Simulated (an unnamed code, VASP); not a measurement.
**TaW2: VASP beside the unnamed code**

```xyz
3
Lattice="4.7818 0.0000 0.0000 -2.3909 4.1412 0.0000 0.0000 0.0000 2.6068" Properties=species:S:1:pos:R:3 pbc="T T T"
Ta    0.0000    0.0000    0.0000
W     0.0000    2.7608    1.3034
W     2.3909    1.3804    1.3034
```

Change from the starting cell: species swapped into the TbGa2 type (P6/mmm, No. 191).

Alike in both runs: task relaxation of cell and atoms; functional PBE; k mesh 12 × 12 × 18; occupations gaussian, width 0.1 eV; no spin polarisation.

|  | VASP | unnamed code |
| --- | --- | --- |
| version | VASP 6.6.1 | unnamed code |
| potentials or method | VASP PAW PBE potentials, release 64 (Ta_pv, W_sv) | scalar-relativistic, plane waves, PAW |
| plane-wave cutoff (eV) | 600 | 420 |
| valence electrons in the cell | 39 | 41 |

```csv
,VASP,unnamed code,unnamed code less VASP
"gap on the k mesh at the Fermi level, each at its own relaxed structure (eV)",none,none,-
relaxed volume (Å³/atom),17.23,17.20,-0.029
relaxed length of the cell vector where the two differ most in proportion (Å),2.624,2.621,-0.0030
```

A gap of «none» marks a metal or a gap that the smearing closes. VASP's potentials hold 39 valence electrons a cell and the unnamed code's 41, so a difference there can come from the potentials and not from the codes.

Neither program's run includes spin-orbit coupling.

Run times:

|  | VASP | unnamed code |
| --- | --- | --- |
| wall time | not given | 123 s |
| run on | 1 core | 1 thread |
| processor | Intel Xeon Platinum 8259CL (Skylake/Cascade Lake) | AMD EPYC (Zen 3) |
| launch command | `mpirun -np 1 vasp_std > vasp.out` | `dft run input.yaml --threads 1 --pin off --max-ram 2560MiB --backend cpu --events-out ev --progress --plain --runs-dir out` |

Each run was timed once on a shared host, so it is rough. The unnamed code's time covers its whole relaxation, of 5 steps. The unnamed code was a development build. These times show the scale of the cost.
